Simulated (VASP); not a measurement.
# Ti in VASP: further runs

The runs below take Ti through single point, relaxation of cell and atoms, with PBEsol.

All numbers are computed with VASP 6.6.1; they aren't measurements. Logs are shortened: lines on timing, memory, paths and dates and some standing lists are left out, and cuts for length are marked.

### Step 1. The cell of the first run

The structure is tetragonal, space group I4/mmm (No. 139). The conventional cell has a = 2.855 Å, b = 2.855 Å, c = 4.344 Å, α = 90.00°, β = 90.00°, γ = 90.00°. Ti (site symmetry 4/mmm) has 12 Ti at 2.86 to 2.97 Å within 3.8 Å.

### Step 2. Single point, PBEsol

Input file INCAR:

```
SYSTEM = Ti
  PREC = Accurate
  ENCUT = 500
  EDIFF = 1E-6
  ISMEAR = 0
  SIGMA = 0.1
  LREAL = .FALSE.
  LASPH = .TRUE.
  NELM = 120
  ALGO = Normal
  ISIF = 2
  LWAVE = .FALSE.
  LCHARG = .TRUE.
  GGA = PS
  LELF = .TRUE.
  LVHAR = .TRUE.
  NBANDS = 12
  GGA_COMPAT = .FALSE.
```

Input file KPOINTS:

```
Automatic mesh
0
G
  8 8 8
  0 0 0
```

Input file POSCAR:

```
Ti
1.0
   -1.4276907929      1.4276907929      2.1720232679
    1.4276907929     -1.4276907929      2.1720232679
    1.4276907929      1.4276907929     -2.1720232679
Ti
1
Direct
    0.0000000000      0.0000000000      0.0000000000
```

Potentials or basis: VASP PAW PBE potentials, release 64 (Ti_sv).

Run with:

```console
cat potpaw_PBE.64/Ti_sv/POTCAR > POTCAR
mpirun -np 1 vasp_std > vasp.out
```

OUTCAR:

```text
SYSTEM = Ti
   PREC = Accurate
   ENCUT = 500
   EDIFF = 1E-6
   ISMEAR = 0
   LREAL = .FALSE.
   LASPH = .TRUE.
   NELM = 120
   ISIF = 2
   GGA = PS

 ion  position               nearest neighbor table
   1  0.000  0.000  0.000-

  LATTYP: Found a body centered tetragonal cell.
 ALAT       =     2.8553815858
 C/A-ratio  =     1.5213541186

  Lattice vectors:

 A1 = (  -1.4276907929,   1.4276907929,   2.1720232679)
 A2 = (   1.4276907929,  -1.4276907929,   2.1720232679)
 A3 = (   1.4276907929,   1.4276907929,  -2.1720232679)

Analysis of symmetry for initial positions (statically):
=====================================================================
 Subroutine PRICEL returns:
 Original cell was already a primitive cell.

 Routine SETGRP: Setting up the symmetry group for a
 body centered tetragonal supercell.

 Subroutine GETGRP returns: Found 16 space group operations
 (whereof 16 operations were pure point group operations)
 out of a pool of 16 trial point group operations.

The static configuration has the point symmetry D_4h.

Analysis of symmetry for dynamics (positions and initial velocities):
=====================================================================
 Subroutine PRICEL returns:
 Original cell was already a primitive cell.

 Routine SETGRP: Setting up the symmetry group for a
 body centered tetragonal supercell.

 Subroutine GETGRP returns: Found 16 space group operations
 (whereof 16 operations were pure point group operations)
 out of a pool of 16 trial point group operations.

The dynamic configuration has the point symmetry D_4h.

 Subroutine INISYM returns: Found 16 space group operations
 (whereof 16 operations are pure point group operations),
 and found     1 'primitive' translations

----------------------------------------------------------------------------------------

                                     Primitive cell

  volume of cell :      17.7089

  direct lattice vectors                    reciprocal lattice vectors
    -1.427690793  1.427690793  2.172023268     0.000000000  0.350215889  0.230200112
     1.427690793 -1.427690793  2.172023268     0.350215889  0.000000000  0.230200112
     1.427690793  1.427690793 -2.172023268     0.350215889  0.350215889  0.000000000

  length of vectors
     2.965516325  2.965516325  2.965516325     0.419098151  0.419098151  0.495280060

  position of ions in fractional coordinates (direct lattice)
     0.000000000  0.000000000  0.000000000

  ion indices of the primitive-cell ions
   primitive index   ion index
                 1           1

----------------------------------------------------------------------------------------

 KPOINTS: Automatic mesh

Automatic generation of k-mesh.
 Grid dimensions read from file:
 generate k-points for:    8    8    8

 Generating k-lattice:

  Cartesian coordinates                     Fractional coordinates (reciprocal lattice)
     0.000000000  0.043776986  0.028775014     0.125000000  0.000000000  0.000000000
     0.043776986  0.000000000  0.028775014     0.000000000  0.125000000  0.000000000
     0.043776986  0.043776986  0.000000000     0.000000000  0.000000000  0.125000000

  Length of vectors
     0.052387269  0.052387269  0.061910007

  Shift w.r.t. Gamma in fractional coordinates (k-lattice)
     0.000000000  0.000000000  0.000000000

 Subroutine IBZKPT returns following result:
 ===========================================

 Found     59 irreducible k-points:

 Following reciprocal coordinates:
            Coordinates               Weight
  0.000000  0.000000  0.000000      1.000000
  0.125000  0.000000  0.000000      8.000000
  0.250000  0.000000  0.000000      8.000000
  0.375000  0.000000  0.000000      8.000000
  0.500000  0.000000  0.000000      4.000000
  0.125000  0.125000  0.000000      8.000000
[... 16 lines left out ...]
  0.250000  0.125000  0.125000     16.000000
  0.375000  0.125000  0.125000      8.000000
 [... further k-points ...]
   k-points           NKPTS =     59   k-points in BZ     NKDIM =     59   number of bands    NBANDS=     12
   number of dos      NEDOS =    301   number of ions     NIONS =      1
   total plane-waves  NPLWV =  13824
   dimension x,y,z NGX =    24 NGY =   24 NGZ =   24
   dimension x,y,z NGXF=    48 NGYF=   48 NGZF=   48
   ions per type =               1
   NGX,Y,Z   is equivalent  to a cutoff of  13.45, 13.45, 13.45 a.u.
   NGXF,Y,Z  is equivalent  to a cutoff of  26.91, 26.91, 26.91 a.u.
 SYSTEM =  Ti
   PREC   = accura    normal or accurate (medium, high low for compatibility)
   ISTART =      0    job   : 0-new  1-cont  2-samecut
   ICHARG =      2    charge: 1-file 2-atom 10-const
   ISPIN  =      1    spin polarized calculation?
   LNONCOLLINEAR =      F non collinear calculations
   LSORBIT =      F    spin-orbit coupling
   LASPH  =      T    aspherical Exc in radial PAW
   ENCUT  =  500.0 eV  36.75 Ry    6.06 a.u.   5.41  5.41  5.41*2*pi/ulx,y,z
   NELM   =    120;   NELMIN=  2; NELMDL= -5     # of ELM steps
   EDIFF  = 0.1E-05   stopping-criterion for ELM
   LREAL  =      F    real-space projection
   EDIFFG = 0.1E-04   stopping-criterion for IOM
   NSW    =      0    number of steps for IOM
   IBRION =     -1    ionic relax: 0-MD 1-quasi-New 2-CG
   NFREE  =      0    steps in history (QN), initial steepest desc. (CG)
   ISIF   =      2    stress and relaxation
   ISYM   =      2    0-nonsym 1-usesym 2-fastsym
   POTIM  = 0.5000    time-step for ionic-motion
   TEBEG  =    0.0;   TEEND  =   0.0 temperature during run
   PSTRESS=    0.0 pullay stress
   NELECT =      12.0000    total number of electrons
   NUPDOWN=      -1.0000    fix difference up-down
   EMIN   =  10.00;   EMAX   =-10.00  energy-range for DOS
   EFERMI =   0.00;   METHOD = LEGACY
   ISMEAR =     0;   SIGMA  =   0.10  broadening in eV -4-tet -1-fermi 0-gaus
   EFERMI_NEDOS =   21; number of points for ismear=-14 and -15
   IALGO  =     38    algorithm
   IMIX   =      4    mixing-type and parameters
     AMIX     =   0.40;   BMIX     =  1.00
     AMIX_MAG =   1.60;   BMIX_MAG =  1.00
  volume/ion in A,a.u.               =      17.71       119.51
  Fermi-wavevector in a.u.,A,eV,Ry     =   1.437930  2.717293 28.131975  2.067642
  Thomas-Fermi vector in A             =   2.556953
   LORBIT       =      0    0 simple, 1 ext, 2 COOP (PROOUT), +10 PAW based schemes
   GGA     = PS    functional components
   LHFCALC =     F    Hartree Fock is set to
   AEXX    =    0.0000 exact exchange contribution
   IVDW    =     0    specifies the selected vdW correction
   LEPSILON=     F    determine dielectric tensor
   LRPA    =     F    only Hartree local field effects (RPA)
 non-spin polarized calculation
 Gauss-broadening in eV      SIGMA  =   0.10
  energy-cutoff  :      500.00
  volume of cell :       17.71
 maximum number of plane-waves:       461
 NGX is ok and might be reduce to    24

 number of electron      11.9999997 magnetization

 Free energy of the ion-electron system (eV)
  ---------------------------------------------------
  ext. energy  EPLUGINS =         0.00000000
  ---------------------------------------------------
  free energy    TOTEN  =        -8.25484683 eV

  energy without entropy =       -8.24462381  energy(sigma->0) =       -8.24973532

 E-fermi :   7.8502     XC(G=0): -11.5458

 val. band max:        7.8310534165   @ k =  -0.1250   0.3750   0.1250
 cond. band min:       7.8574797214   @ k =  -0.2500   0.2500   0.2500
 fundamental gap:      0.0264263049
 Fermi energy:         7.8501531768

 k-point     1 :       0.0000    0.0000    0.0000
  band No.  band energies     occupation
      1     -48.6455      2.00000
      2     -24.6327      2.00000
      3     -24.6110      2.00000
      4     -24.6110      2.00000
      5       1.8431      2.00000
      6       8.3665      0.00000
      7       8.9568      0.00000
      8       8.9568      0.00000
      9       9.9439      0.00000
     10      10.6329      0.00000
     11      23.1340      0.00000
     12      26.3420      0.00000

 k-point     2 :       0.1250    0.0000    0.0000
  band No.  band energies     occupation
      1     -48.6287      2.00000
      2     -24.7145      2.00000
      3     -24.6424      2.00000
      4     -24.6185      2.00000
      5       2.3313      2.00000
      6       8.3499      0.00000
      7       8.8287      0.00000
      8       9.1179      0.00000
      9       9.9190      0.00000
     10      10.5010      0.00000
     11      23.2809      0.00000
     12      24.7573      0.00000

 k-point     3 :       0.2500    0.0000    0.0000
  band No.  band energies     occupation
      1     -48.5878      2.00000
      2     -24.9433      2.00000
      3     -24.6824      2.00000
      4     -24.6364      2.00000
      5       3.6093      2.00000
      6       7.9696      0.09118
      7       8.7068      0.00000
      8       9.2764      0.00000
      9      10.2877      0.00000
     10      10.4914      0.00000
     11      20.6324      0.00000
     12      23.7245      0.00000

 k-point     4 :       0.3750    0.0000    0.0000
  band No.  band energies     occupation
      1     -48.5465      2.00000
      2     -25.1671      2.00000
      3     -24.7214      2.00000
      4     -24.6543      2.00000
      5       4.9295      2.00000
      6       7.9946      0.04102
      7       8.4607      0.00000
      8       9.0649      0.00000
      9      10.9715      0.00000
     10      11.0752      0.00000
     11      17.4338      0.00000
     12      22.6531      0.00000

 k-point     5 :       0.5000    0.0000    0.0000
  band No.  band energies     occupation
      1     -48.5294      2.00000
      2     -25.2583      2.00000
      3     -24.7374      2.00000
      4     -24.6617      2.00000
      5       5.3356      2.00000
      6       8.3293      0.00000
      7       8.5047      0.00000
      8       8.9333      0.00000
      9      11.2548      0.00000
     10      11.4805      0.00000
     11      15.8725      0.00000
     12      22.1418      0.00000
[... 228 lines left out ...]
      1     -48.4799      2.00000
      2     -25.2163      2.00000
      3     -24.9151      2.00000
      4     -24.8254      2.00000
      5       5.3855      2.00000
      6       6.2073      2.00000
      7      11.0983      0.00000
      8      11.3023      0.00000
      9      11.4125      0.00000
     10      11.8761      0.00000
     11      18.6485      0.00000
     12      18.8611      0.00000

 k-point    22 :       0.1250    0.1250    0.1250
  band No.  band energies     occupation
      1     -48.5532      2.00000
      2     -24.9835      2.00000
      3     -24.7999      2.00000
      4     -24.7087      2.00000
      5       4.6412      2.00000
      6       7.5271      2.00000
      7       8.6938      0.00000
      8       9.7034      0.00000
      9       9.7612      0.00000
     10      11.2515      0.00000
     11      21.1481      0.00000
     12      21.6591      0.00000

 k-point    23 :       0.2500    0.1250    0.1250
  band No.  band energies     occupation
      1     -48.5189      2.00000
      2     -25.1146      2.00000
      3     -24.8582      2.00000
      4     -24.7473      2.00000
      5       5.8295      2.00000
      6       7.3187      2.00000
      7       8.1687      0.00001
      8       9.4644      0.00000
      9      10.8221      0.00000
     10      12.2246      0.00000
     11      17.8963      0.00000
     12      21.2958      0.00000

 k-point    24 :       0.3750    0.1250    0.1250
  band No.  band energies     occupation
      1     -48.5047      2.00000
      2     -25.1761      2.00000
      3     -24.8670      2.00000
      4     -24.7707      2.00000
      5       6.3535      2.00000
      6       7.0381      2.00000
      7       8.3182      0.00000
      8       9.3193      0.00000
      9      11.2831      0.00000
     10      13.2873      0.00000
     11      15.7315      0.00000
     12      21.6981      0.00000

 [... further k-points ...]

------------------------ aborting loop because EDIFF is reached ----------------------------------------

  FORCE on cell =-STRESS in cart. coord.  units (eV):
  Direction    XX          YY          ZZ          XY          YZ          ZX
  --------------------------------------------------------------------------------------
  -------------------------------------------------------------------------------------
  Total       -0.5974759     -0.5974759     -0.8447157      0.0000000     -0.0000000      0.0000000
  in kB      -54.0552909    -54.0552909    -76.4237499      0.0000000     -0.0000000      0.0000000
  external PRESSURE =     -61.5114439 kB  Pullay stress =       0.0000000 kB

 VOLUME and BASIS-vectors are now :
 -----------------------------------------------------------------------------
  energy-cutoff  :      500.00
  volume of cell :       17.71
      direct lattice vectors                 reciprocal lattice vectors
    -1.427690793  1.427690793  2.172023268     0.000000000  0.350215889  0.230200112
     1.427690793 -1.427690793  2.172023268     0.350215889  0.000000000  0.230200112
     1.427690793  1.427690793 -2.172023268     0.350215889  0.350215889  0.000000000

 POSITION                                       TOTAL-FORCE (eV/Angst)
 -----------------------------------------------------------------------------------
      0.00000      0.00000      0.00000        -0.000000      0.000000      0.000000
 -----------------------------------------------------------------------------------
    total drift:                               -0.000000      0.000000      0.000000

  FREE ENERGIE OF THE ION-ELECTRON SYSTEM (eV)
  ---------------------------------------------------
  free  energy   TOTEN  =        -8.2548468335 eV

  energy  without entropy=       -8.2446238138  energy(sigma->0) =       -8.24973532
```

Wall time 14 s (1 thread of Intel Xeon (Emerald Rapids), shared host); peak memory 0.14 GiB.

What came out:

```yaml
Free_energy: -8.2548 eV
Pressure: -6.2 GPa
Band_gap_on_the_k_mesh: zero (bands 6 and 7 overlap by 1.18 eV)
```

Stress tensor (GPa, compression positive):
```
-5.41  0.00  0.00
 0.00 -5.41  0.00
 0.00  0.00 -7.64
```

Levels at points of the mesh, in eV from the Fermi level:
| k point | band 2 | band 3 | band 4 | band 5 | band 6 | band 7 | band 8 | band 9 | band 10 | band 11 |
| --- | --- | --- | --- | --- | --- | --- | --- | --- | --- | --- |
| (0.00, 0.00, 0.00) | -32.48 | -32.46 | -32.46 | -6.01 | 0.52 | 1.11 | 1.11 | 2.09 | 2.78 | 15.28 |
| (0.50, 0.00, 0.00) | -33.11 | -32.59 | -32.51 | -2.51 | 0.48 | 0.65 | 1.08 | 3.40 | 3.63 | 8.02 |
| (0.50, 0.50, 0.00) | -33.07 | -32.77 | -32.68 | -2.46 | -1.64 | 3.25 | 3.45 | 3.56 | 4.03 | 10.80 |
| (0.50, 0.50, 0.50) | -33.06 | -32.64 | -32.64 | -2.52 | -1.54 | 1.96 | 3.55 | 3.77 | 3.77 | 9.49 |

Caveat: the cell stands under tension; the PAW data sets were made with another functional, which shifts forces and pressure a little.

### Step 3. Single point, PBEsol

This run uses another cell than the first one, of 16.72 Å³/atom.

Input file INCAR:

```
ALGO = Normal
EDIFF = 1E-6
ENCUT = 500
GGA = PS
GGA_COMPAT = F
ISIF = 2
ISMEAR = 0
LASPH = T
LCHARG = F
LREAL = F
LWAVE = F
NBANDS = 12
NELM = 120
PREC = Accurate
SIGMA = 0.1
```

Input file KPOINTS:

```
k-points
0
Gamma
  8 8 8
```

Input file POSCAR:

```
Ti
1.0
    0.0000000000      2.0294429910      2.0294429910
    2.0294429910      0.0000000000      2.0294429910
    2.0294429910      2.0294429910      0.0000000000
Ti
1
Direct
    0.5000000000      0.5000000000      0.5000000000
```

Potentials or basis: VASP PAW PBE potentials, release 64 (Ti_sv).

Run with:

```console
cat potpaw_PBE.64/Ti_sv/POTCAR > POTCAR
mpirun -np 1 vasp_std > vasp.out
```

OUTCAR:

```text
EDIFF = 1E-6
   ENCUT = 500
   GGA = PS
   ISIF = 2
   ISMEAR = 0
   LASPH = T
   LREAL = F
   NELM = 120
   PREC = Accurate

 ion  position               nearest neighbor table
   1  0.500  0.500  0.500-

  LATTYP: Found a face centered cubic cell.
 ALAT       =     4.0588859820

  Lattice vectors:

 A1 = (   0.0000000000,   2.0294429910,   2.0294429910)
 A2 = (   2.0294429910,   0.0000000000,   2.0294429910)
 A3 = (   2.0294429910,   2.0294429910,   0.0000000000)

Analysis of symmetry for initial positions (statically):
[... 538 lines left out ...]

 [... further k-points ...]

------------------------ aborting loop because EDIFF is reached ----------------------------------------

  FORCE on cell =-STRESS in cart. coord.  units (eV):
  Direction    XX          YY          ZZ          XY          YZ          ZX
  --------------------------------------------------------------------------------------
  -------------------------------------------------------------------------------------
  Total       -0.0614302     -0.0614302     -0.0614302      0.0000000      0.0000000      0.0000000
  in kB       -5.8875153     -5.8875153     -5.8875153      0.0000000      0.0000000      0.0000000
  external PRESSURE =      -5.8875153 kB  Pullay stress =       0.0000000 kB

 VOLUME and BASIS-vectors are now :
 -----------------------------------------------------------------------------
  energy-cutoff  :      500.00
  volume of cell :       16.72
      direct lattice vectors                 reciprocal lattice vectors
     0.000000000  2.029442991  2.029442991    -0.246373021  0.246373021  0.246373021
     2.029442991  0.000000000  2.029442991     0.246373021 -0.246373021  0.246373021
     2.029442991  2.029442991  0.000000000     0.246373021  0.246373021 -0.246373021

 POSITION                                       TOTAL-FORCE (eV/Angst)
 -----------------------------------------------------------------------------------
      2.02944      2.02944      2.02944        -0.000000     -0.000000     -0.000000
 -----------------------------------------------------------------------------------
    total drift:                               -0.000000     -0.000000      0.000000

  FREE ENERGIE OF THE ION-ELECTRON SYSTEM (eV)
  ---------------------------------------------------
  free  energy   TOTEN  =        -8.2824694585 eV

  energy  without entropy=       -8.2753094031  energy(sigma->0) =       -8.27888943
```

stdout:

```text
POSCAR found type information on POSCAR Ti
 POSCAR found :  1 types and       1 ions
 scaLAPACK will be used
 -----------------------------------------------------------------------------
|                                                                             |
|                                                                             |
|     You enforced a specific xc type in the INCAR file but a different       |
|     I HOPE YOU KNOW WHAT YOU ARE DOING!                                     |
|                                                                             |
 -----------------------------------------------------------------------------

 LDA part: xc-table for (Slater+PW92), standard interpolation
 POSCAR, INCAR and KPOINTS ok, starting setup
 FFT: planning ... GRIDC
 FFT: planning ... GRID_SOFT
 FFT: planning ... GRID
 WAVECAR not read
 entering main loop
```

Wall time 7 s (1 thread of Intel Xeon 8481C, shared host); peak memory 0.13 GiB.

Results:

```yaml
Free_energy: -8.2825 eV
Pressure: -0.6 GPa
Band_gap_on_the_k_mesh: zero (bands 6 and 7 overlap by 1.29 eV)
```

Caveat: the PAW data sets were made with another functional, which shifts forces and pressure a little.

(Part 1 of 3 ends here.)

The gap in the log of VASP goes by the Fermi energy; the results here count the filled bands.